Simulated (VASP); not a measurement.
# MgC64 (a cell with a defect) in VASP: single point with PBEsol

Aim: the single point of MgC64 (a cell with a defect) with PBEsol.

Program: VASP 6.6.1. These are calculated values, not measurements. Logs are shortened: lines on timing, memory, paths and dates and some standing lists are left out, and cuts for length are marked.

## Step 1: The cell of the first run

The cell holds a defect, 65 atoms: a = 7.108 Å, b = 7.108 Å, c = 7.108 Å, α = 90.00°, β = 90.00°, γ = 90.00°.

## Step 2: Single point, PBEsol

The input, INCAR:

```
SYSTEM = MgC64
ALGO = Normal ; EDIFF = 1E-6
ENCUT = 520 ; GGA = PS
GGA_COMPAT = .FALSE. ; ISIF = 2
ISMEAR = -1 ; ISYM = 0
LASPH = .TRUE. ; LCHARG = .FALSE.
LREAL = Auto ; LWAVE = .FALSE.
NBANDS = 167 ; NELECT = 256.0
NELM = 120 ; PREC = Accurate
SIGMA = 0.05
```

The input, KPOINTS:

```
Automatic mesh
0
Gamma
  1 1 1
  0.25 0.25 0.25
```

The input, POSCAR:

```
MgC64
1.0
    7.1076060000      0.0000000000      0.0000000000
    0.0000000000      7.1076060000      0.0000000000
    0.0000000000      0.0000000000      7.1076060000
C Mg
64 1
Direct
    0.9993200000      0.0003100000      0.0002500000
    0.9974500000      0.9984200000      0.5006500000
    0.9974500000      0.5007000000      0.9983800000
    0.9958600000      0.5021700000      0.5021200000
    0.4997200000      0.9984400000      0.9983800000
    0.5012000000      0.9968500000      0.5021200000
    0.5012000000      0.5021800000      0.9967900000
    0.5156200000      0.5166000000      0.5165500000
    0.1244600000      0.1254400000      0.1253900000
    0.1182400000      0.1192200000      0.6324200000
    0.1182400000      0.6324600000      0.1191700000
    0.1249600000      0.6258100000      0.6257500000
    0.6314800000      0.1192200000      0.1191700000
    0.6248200000      0.1259500000      0.6257700000
    0.6248200000      0.6258100000      0.1258900000
    0.6321300000      0.6331100000      0.6330500000
    0.2475500000      0.2485400000      0.9965700000
    0.2345100000      0.2354800000      0.5143900000
    0.2492000000      0.7525700000      0.9984800000
    0.2479500000      0.7545400000      0.5022600000
    0.7515900000      0.2501700000      0.9984800000
    0.7535700000      0.2489300000      0.5022600000
    0.7496600000      0.7506300000      0.0005500000
    0.7520500000      0.7530200000      0.5009600000
    0.3742200000      0.3751900000      0.1081100000
    0.3755000000      0.3764800000      0.6436900000
    0.3748200000      0.8756700000      0.1235600000
    0.3749600000      0.8760200000      0.6279900000
    0.8746800000      0.3758100000      0.1235600000
    0.8750300000      0.3759500000      0.6279900000
    0.8748000000      0.8757800000      0.1257400000
    0.8749900000      0.8759800000      0.6260600000
    0.2475500000      0.9966200000      0.2484800000
    0.2492000000      0.9985400000      0.7525200000
    0.2345100000      0.5144600000      0.2354400000
    0.2479500000      0.5023200000      0.7545000000
    0.7515900000      0.9985400000      0.2501300000
    0.7496600000      0.0006000000      0.7505900000
    0.7535700000      0.5023200000      0.2488700000
    0.7520500000      0.5010100000      0.7529800000
    0.3742000000      0.1081700000      0.3751500000
    0.3748200000      0.1236100000      0.8756100000
    0.3755000000      0.6437500000      0.3764100000
    0.3749600000      0.6280500000      0.8759600000
    0.8746800000      0.1236100000      0.3757700000
    0.8748000000      0.1257900000      0.8757200000
    0.8750300000      0.6280300000      0.3758900000
    0.8749900000      0.6261000000      0.8759200000
    0.9956400000      0.2485400000      0.2484800000
    0.9975500000      0.2501700000      0.7525200000
    0.9975500000      0.7525700000      0.2501300000
    0.9996200000      0.7506300000      0.7505900000
    0.5134800000      0.2355100000      0.2354700000
    0.5013400000      0.2489300000      0.7545000000
    0.5013400000      0.7545400000      0.2488700000
    0.5000300000      0.7530200000      0.7529800000
    0.1071800000      0.3751900000      0.3751300000
    0.1226400000      0.3758100000      0.8756100000
    0.1226300000      0.8756700000      0.3757500000
    0.1248100000      0.8757800000      0.8757200000
    0.6427500000      0.3764600000      0.3764100000
    0.6270600000      0.3759500000      0.8759600000
    0.6270600000      0.8760200000      0.3758900000
    0.6251300000      0.8759800000      0.8759200000
    0.3754600000      0.3764400000      0.3763900000
```

Potentials or basis: VASP PAW PBE potentials, release 64 (C, Mg).

Started as:

```bash
cat potpaw_PBE.64/C/POTCAR potpaw_PBE.64/Mg/POTCAR > POTCAR
mpirun -np 1 vasp_std > vasp.out
```

OUTCAR:

```text
SYSTEM = MgC64
   EDIFF = 1E-6
   ENCUT = 520
   GGA = PS
   ISIF = 2
   ISMEAR = -1
   ISYM = 0
   LASPH = .TRUE.
   LREAL = Auto
   NELECT = 256.0
   NELM = 120
   PREC = Accurate

 ion  position               nearest neighbor table
   1  0.999  0.000  0.000-  46 1.54  31 1.54  60 1.54   9 1.54
   2  0.997  0.998  0.501-  32 1.52  59 1.53  45 1.53  10 1.53
   3  0.997  0.501  0.998-  48 1.52  29 1.53  58 1.53  11 1.53
   4  0.996  0.502  0.502-  57 1.50  30 1.53  47 1.53  12 1.54
   5  0.500  0.998  0.998-  64 1.52  42 1.53  27 1.53  13 1.53
   6  0.501  0.997  0.502-  41 1.50  63 1.53  28 1.53  14 1.54
   7  0.501  0.502  0.997-  25 1.50  62 1.53  44 1.53  15 1.54
   8  0.516  0.517  0.517-  16 1.43  26 1.67  43 1.67  61 1.67  65 1.73
   9  0.124  0.125  0.125-  33 1.54  49 1.54  17 1.54   1 1.54
  10  0.118  0.119  0.632-  18 1.44  50 1.53  34 1.53   2 1.53
  11  0.118  0.632  0.119-  35 1.44  19 1.53  51 1.53   3 1.53
  12  0.125  0.626  0.626-  52 1.54  20 1.54  36 1.54   4 1.54
  13  0.631  0.119  0.119-  53 1.44  21 1.53  37 1.53   5 1.53
  14  0.625  0.126  0.626-  38 1.54  54 1.54  22 1.54   6 1.54
  15  0.625  0.626  0.126-  23 1.54  55 1.54  39 1.54   7 1.54
  16  0.632  0.633  0.633-   8 1.43  24 1.53  56 1.53  40 1.53
  17  0.248  0.249  0.997-  25 1.50  58 1.53  42 1.53   9 1.54
  18  0.235  0.235  0.514-  10 1.44  41 1.67  57 1.67  26 1.69  65 1.72
  19  0.249  0.753  0.998-  60 1.52  11 1.53  44 1.53  27 1.53
  20  0.248  0.755  0.502-  43 1.50  59 1.53  28 1.54  12 1.54
  21  0.752  0.250  0.998-  46 1.52  13 1.53  62 1.53  29 1.53
  22  0.754  0.249  0.502-  61 1.50  45 1.53  30 1.54  14 1.54
[... 24 lines left out ...]
  47  0.875  0.628  0.376-  51 1.53   4 1.53  24 1.53  39 1.54
  48  0.875  0.626  0.876-   3 1.52  40 1.52  23 1.54  52 1.54
  49  0.996  0.249  0.248-  57 1.50  29 1.53  45 1.53   9 1.54
  50  0.998  0.250  0.753-  46 1.52  10 1.53  30 1.53  58 1.53
  51  0.998  0.753  0.250-  31 1.52  11 1.53  47 1.53  59 1.53
  52  1.000  0.751  0.751-  48 1.54  32 1.54  12 1.54  60 1.54
  53  0.513  0.236  0.235-  13 1.44  25 1.67  41 1.67  61 1.69  65 1.72
  54  0.501  0.249  0.755-  26 1.50  42 1.53  62 1.54  14 1.54
  55  0.501  0.755  0.249-  43 1.50  27 1.53  63 1.54  15 1.54
  56  0.500  0.753  0.753-  64 1.52  16 1.53  44 1.53  28 1.53
  57  0.107  0.375  0.375-  49 1.50   4 1.50  35 1.67  18 1.67  65 1.91
  58  0.123  0.376  0.876-   3 1.53  36 1.53  17 1.53  50 1.53
  59  0.123  0.876  0.376-   2 1.53  20 1.53  33 1.53  51 1.53
  60  0.125  0.876  0.876-  34 1.52  19 1.52   1 1.54  52 1.54
  61  0.643  0.376  0.376-  22 1.50  39 1.50   8 1.67  53 1.69  65 1.90
  62  0.627  0.376  0.876-  21 1.53   7 1.53  40 1.53  54 1.54
  63  0.627  0.876  0.376-  37 1.53   6 1.53  24 1.53  55 1.54
  64  0.625  0.876  0.876-   5 1.52  56 1.52  38 1.54  23 1.54
  65  0.375  0.376  0.376-  53 1.72  18 1.72  35 1.72   8 1.73  61 1.90  26 1.90  43 1.90  41 1.91
                            25 1.91  57 1.91

IMPORTANT INFORMATION: All symmetrisations will be switched off!
NOSYMM: (Re-)initialisation of all symmetry stuff for point group C_1.

----------------------------------------------------------------------------------------

                                     Primitive cell

  volume of cell :     359.0625

  direct lattice vectors                    reciprocal lattice vectors
     7.107606000  0.000000000  0.000000000     0.140694349  0.000000000  0.000000000
     0.000000000  7.107606000  0.000000000     0.000000000  0.140694349  0.000000000
     0.000000000  0.000000000  7.107606000     0.000000000  0.000000000  0.140694349

  length of vectors
     7.107606000  7.107606000  7.107606000     0.140694349  0.140694349  0.140694349

  position of ions in fractional coordinates (direct lattice)
     0.999320000  0.000310000  0.000250000
     0.997450000  0.998420000  0.500650000
     0.997450000  0.500700000  0.998380000
     0.995860000  0.502170000  0.502120000
     0.499720000  0.998440000  0.998380000
     0.501200000  0.996850000  0.502120000
[... 57 lines left out ...]
     0.625130000  0.875980000  0.875920000
     0.375460000  0.376440000  0.376390000

  ion indices of the primitive-cell ions
   primitive index   ion index
                 1           1
                 2           2
                 3           3
                 4           4
                 5           5
                 6           6
[... 57 lines left out ...]
                64          64
                65          65

----------------------------------------------------------------------------------------

 KPOINTS: Automatic mesh

Automatic generation of k-mesh.
 Grid dimensions read from file:
 generate k-points for:    1    1    1

 Generating k-lattice:

  Cartesian coordinates                     Fractional coordinates (reciprocal lattice)
     0.140694349  0.000000000  0.000000000     1.000000000  0.000000000  0.000000000
     0.000000000  0.140694349  0.000000000     0.000000000  1.000000000  0.000000000
     0.000000000  0.000000000  0.140694349     0.000000000  0.000000000  1.000000000

  Length of vectors
     0.140694349  0.140694349  0.140694349

  Shift w.r.t. Gamma in fractional coordinates (k-lattice)
     0.250000000  0.250000000  0.250000000

 Subroutine IBZKPT returns following result:
 ===========================================

 Found      4 irreducible k-points:

 Following reciprocal coordinates:
            Coordinates               Weight
  0.250000  0.250000  0.250000      2.000000
 -0.250000  0.250000  0.250000      2.000000
 -0.250000 -0.250000  0.250000      2.000000
  0.250000 -0.250000  0.250000      2.000000
   k-points           NKPTS =      4   k-points in BZ     NKDIM =      4   number of bands    NBANDS=    167
   number of dos      NEDOS =    301   number of ions     NIONS =     65
   total plane-waves  NPLWV = 157464
   dimension x,y,z NGX =    54 NGY =   54 NGZ =   54
   dimension x,y,z NGXF=   108 NGYF=  108 NGZF=  108
   ions per type =              64   1
   NGX,Y,Z   is equivalent  to a cutoff of  12.63, 12.63, 12.63 a.u.
   NGXF,Y,Z  is equivalent  to a cutoff of  25.26, 25.26, 25.26 a.u.
 SYSTEM =  MgC64
   PREC   = accura    normal or accurate (medium, high low for compatibility)
   ISTART =      0    job   : 0-new  1-cont  2-samecut
   ICHARG =      2    charge: 1-file 2-atom 10-const
   ISPIN  =      1    spin polarized calculation?
   LNONCOLLINEAR =      F non collinear calculations
   LSORBIT =      F    spin-orbit coupling
   LASPH  =      T    aspherical Exc in radial PAW
   ENCUT  =  520.0 eV  38.22 Ry    6.18 a.u.  13.22 13.22 13.22*2*pi/ulx,y,z
   NELM   =    120;   NELMIN=  2; NELMDL= -5     # of ELM steps
   EDIFF  = 0.1E-05   stopping-criterion for ELM
   LREAL  =      T    real-space projection
   EDIFFG = 0.1E-04   stopping-criterion for IOM
   NSW    =      0    number of steps for IOM
   IBRION =     -1    ionic relax: 0-MD 1-quasi-New 2-CG
   NFREE  =      0    steps in history (QN), initial steepest desc. (CG)
   ISIF   =      2    stress and relaxation
   ISYM   =      0    0-nonsym 1-usesym 2-fastsym
   POTIM  = 0.5000    time-step for ionic-motion
   TEBEG  =    0.0;   TEEND  =   0.0 temperature during run
   PSTRESS=    0.0 pullay stress
   NELECT =     256.0000    total number of electrons
   NUPDOWN=      -1.0000    fix difference up-down
   EMIN   =  10.00;   EMAX   =-10.00  energy-range for DOS
   EFERMI =   0.00;   METHOD = LEGACY
   ISMEAR =    -1;   SIGMA  =   0.05  broadening in eV -4-tet -1-fermi 0-gaus
   EFERMI_NEDOS =   21; number of points for ismear=-14 and -15
   IALGO  =     38    algorithm
   IMIX   =      4    mixing-type and parameters
     AMIX     =   0.40;   BMIX     =  1.00
     AMIX_MAG =   1.60;   BMIX_MAG =  1.00
  volume/ion in A,a.u.               =       5.52        37.28
  Fermi-wavevector in a.u.,A,eV,Ry     =   1.462508  2.763739 29.101890  2.138929
  Thomas-Fermi vector in A             =   2.578713
   LORBIT       =      0    0 simple, 1 ext, 2 COOP (PROOUT), +10 PAW based schemes
   GGA     = PS    functional components
   LHFCALC =     F    Hartree Fock is set to
   AEXX    =    0.0000 exact exchange contribution
   IVDW    =     0    specifies the selected vdW correction
   LEPSILON=     F    determine dielectric tensor
   LRPA    =     F    only Hartree local field effects (RPA)
 non-spin polarized calculation
  energy-cutoff  :      520.00
  volume of cell :      359.06
 maximum number of plane-waves:      9651
 NGX is ok and might be reduce to    54

 number of electron     256.0000020 magnetization

 Free energy of the ion-electron system (eV)
  ---------------------------------------------------
  ext. energy  EPLUGINS =         0.00000000
  ---------------------------------------------------
  free energy    TOTEN  =      -625.43373116 eV

  energy without entropy =     -625.43373116  energy(sigma->0) =     -625.43373116

 E-fermi :  10.7728     XC(G=0): -13.5386

 val. band max:        9.4825665985   @ k =  -0.2500   0.2500   0.2500
 cond. band min:      14.0544081853   @ k =  -0.2500   0.2500   0.2500
 fundamental gap:      4.5718415868
 Fermi energy:        10.7728410430

 k-point     1 :       0.2500    0.2500    0.2500
  band No.  band energies     occupation
      1     -11.2059      2.00000
      2     -10.0842      2.00000
      3     -10.0841      2.00000
      4      -9.9950      2.00000
      5      -8.9326      2.00000
      6      -8.9325      2.00000
[... 561 lines left out ...]
    139      15.7827      0.00000
    140      16.0701      0.00000
 [bands above 140 left out]

------------------------ aborting loop because EDIFF is reached ----------------------------------------

  FORCE on cell =-STRESS in cart. coord.  units (eV):
  Direction    XX          YY          ZZ          XY          YZ          ZX
  --------------------------------------------------------------------------------------
  -------------------------------------------------------------------------------------
  Total       13.7299995     13.7237220     13.7198025      0.1264232      0.1561671      0.1194702
  in kB       61.2648068     61.2367960     61.2193067      0.5641147      0.6968352      0.5330897
  external PRESSURE =      61.2403031 kB  Pullay stress =       0.0000000 kB

 VOLUME and BASIS-vectors are now :
 -----------------------------------------------------------------------------
  energy-cutoff  :      520.00
  volume of cell :      359.06
      direct lattice vectors                 reciprocal lattice vectors
     7.107606000  0.000000000  0.000000000     0.140694349  0.000000000  0.000000000
     0.000000000  7.107606000  0.000000000     0.000000000  0.140694349  0.000000000
     0.000000000  0.000000000  7.107606000     0.000000000  0.000000000  0.140694349

 POSITION                                       TOTAL-FORCE (eV/Angst)
 -----------------------------------------------------------------------------------
      7.10277      0.00220      0.00178         0.081927      0.068892      0.071700
      7.08948      7.09638      3.55842         0.075225      0.076532      0.137156
      7.08948      3.55878      7.09609         0.075458      0.136009      0.071753
      7.07818      3.56923      3.56887         0.087338      0.066777      0.067216
      3.55181      7.09652      7.09609         0.130395      0.079883      0.081263
      3.56233      7.08522      3.56887         0.062857      0.085434      0.067559
[... 57 lines left out ...]
      4.44318      6.22612      6.22569        -0.111412     -0.061882     -0.058497
      2.66862      2.67559      2.67523         0.036342      0.048756      0.045292
 -----------------------------------------------------------------------------------
    total drift:                                0.057962     -0.026143     -0.016064

  FREE ENERGIE OF THE ION-ELECTRON SYSTEM (eV)
  ---------------------------------------------------
  free  energy   TOTEN  =      -625.4337311600 eV

  energy  without entropy=     -625.4337311600  energy(sigma->0) =     -625.43373116
```

Run time: 6.5 min. Hardware: 1 thread of Intel Xeon 8481C, shared host; peak memory 0.47 GiB.

What came out:

* Free energy: -625.4337 eV
* Largest force: 0.357 eV/Å

Forces in eV/Å, atoms in the order of the input:
```
C    0.082  0.069  0.072
C    0.075  0.077  0.137
C    0.075  0.136  0.072
C    0.087  0.067  0.067
C    0.130  0.080  0.081
C    0.063  0.085  0.068
C    0.064  0.064  0.086
C    0.007  0.006  0.004
C   -0.051 -0.052 -0.056
C   -0.097 -0.094 -0.124
C   -0.097 -0.118 -0.095
C   -0.070 -0.070 -0.068
C   -0.130 -0.091 -0.090
C   -0.059 -0.077 -0.074
C   -0.060 -0.069 -0.076
C   -0.015 -0.022 -0.018
C    0.069  0.064  0.005
C   -0.147 -0.143  0.286
C    0.106  0.081  0.063
C    0.071  0.062  0.103
C    0.081  0.114  0.062
C    0.056  0.070  0.106
C    0.069  0.081  0.069
C    0.045  0.054  0.087
C    0.031  0.032 -0.093
C   -0.095 -0.098  0.038
C   -0.087 -0.038 -0.070
C   -0.090 -0.081 -0.069
C   -0.030 -0.097 -0.070
C   -0.075 -0.097 -0.070
C   -0.074 -0.075 -0.109
C   -0.063 -0.069 -0.102
C    0.067  0.005  0.068
C    0.106  0.062  0.078
C   -0.144  0.281 -0.143
C    0.071  0.103  0.055
C    0.081  0.061  0.109
C    0.068  0.070  0.076
C    0.055  0.101  0.071
C    0.045  0.087  0.048
C    0.036 -0.097  0.030
C   -0.088 -0.066 -0.033
C   -0.098  0.035 -0.093
C   -0.091 -0.071 -0.078
C   -0.031 -0.068 -0.098
C   -0.076 -0.110 -0.072
C   -0.076 -0.067 -0.094
C   -0.063 -0.099 -0.064
C   -0.004  0.063  0.066
C    0.058  0.112  0.079
C    0.058  0.079  0.108
C    0.074  0.080  0.075
C    0.284 -0.153 -0.153
C    0.101  0.076  0.057
C    0.101  0.064  0.075
C    0.081  0.056  0.049
C   -0.091  0.030  0.033
C   -0.063 -0.096 -0.036
C   -0.061 -0.039 -0.093
C   -0.116 -0.068 -0.065
C    0.049 -0.094 -0.094
C   -0.065 -0.096 -0.076
C   -0.065 -0.079 -0.094
C   -0.111 -0.062 -0.058
Mg   0.036  0.049  0.045
```

Caveat: the cell carries a net charge on a neutralising background, which shifts energy and pressure; the cell is charged against a uniform background, so pressure and absolute levels hang on convention; the PAW data sets were made with another functional, which shifts forces and pressure a little.
